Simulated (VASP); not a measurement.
# NaCu2HgS4: single point with PBE

Crystal: NaCu2HgS4.

```
CELL_PARAMETERS angstrom
-7.47179 0.00000 0.00000
0.00000 0.00000 5.57105
0.00000 9.23784 2.78553
ATOMIC_POSITIONS crystal
Hg 0.75000 0.86380 0.77560
Hg 0.25000 0.63940 0.22440
Cu 0.75000 0.35780 0.78840
Cu 0.25000 0.14620 0.21160
Cu 0.50000 0.72800 0.00000
Cu 0.00000 0.72800 0.00000
S 0.75000 0.99360 0.98600
S 0.25000 0.97960 0.01400
S 0.49950 0.61600 0.78420
S 0.50050 0.40020 0.21580
S 0.00050 0.61600 0.78420
S 0.99950 0.40020 0.21580
S 0.75000 0.21500 0.58020
S 0.25000 0.79520 0.41980
Na 0.75000 0.82590 0.36140
Na 0.25000 0.18730 0.63860
```

| Property | Result |
| --- | --- |
| Program | VASP 6.6.1 |
| Task | single point |
| Functional | PBE |
| Potentials or basis | VASP PAW PBE potentials, release 64 (Hg, Cu, S, Na_pv) |
| Cutoff | 520 eV |
| k mesh | 4 × 5 × 5 |
| Occupations | methfessel-paxton, width 0.0368 eV |
| Spin | no spin polarisation |

```yaml
Pressure: 5.1 GPa
Largest_force: 2.717 eV/Å
Band_gap_on_the_k_mesh: zero (bands 65 and 66 overlap by 0.27 eV)
```

Forces in eV/Å, atoms in the order of the input:
```
Hg   0.000 -1.445  0.138
Hg   0.000  1.445  0.138
Cu   0.000 -0.253 -0.004
Cu   0.000  0.253 -0.004
Cu   0.000  0.000 -0.131
Cu   0.000  0.000 -0.131
S    0.000  2.361  1.345
S    0.000 -2.361  1.345
S    2.029  0.525 -1.642
S   -2.029 -0.525 -1.642
S   -2.029  0.525 -1.642
S    2.029 -0.525 -1.642
S    0.000 -1.756  1.927
S    0.000  1.756  1.927
Na   0.000  0.042  0.009
Na   0.000 -0.042  0.009
```

Stress tensor (GPa, compression positive):
```
4.83 0.00 0.00
0.00 4.70 0.00
0.00 0.00 5.69
```

Levels at points of the mesh, in eV from the Fermi level:
```csv
k point,band 61,band 62,band 63,band 64,band 65,band 66,band 67,band 68,band 69,band 70
"(0.00, 0.00, 0.00)",-0.56,-0.53,-0.29,-0.21,0.00,0.30,0.48,0.62,2.04,3.54
"(0.50, 0.00, 0.00)",-0.86,-0.86,-0.34,-0.34,0.12,0.12,0.27,0.27,3.37,3.37
```

Wall time 38 min on 1 thread of Oxide Virtual Turin-like Processor, on a shared host, peak memory 0.71 GiB.

Caveat: the cell stands under pressure; spin-orbit coupling is left out, which moves the levels of the heavy elements; forces of over 1 eV/Å act on the atoms, so gaps and moduli don't describe the material at rest. With open d or f shells a metallic result of PBE can be an artefact of self-interaction; +U or a hybrid may open a gap.
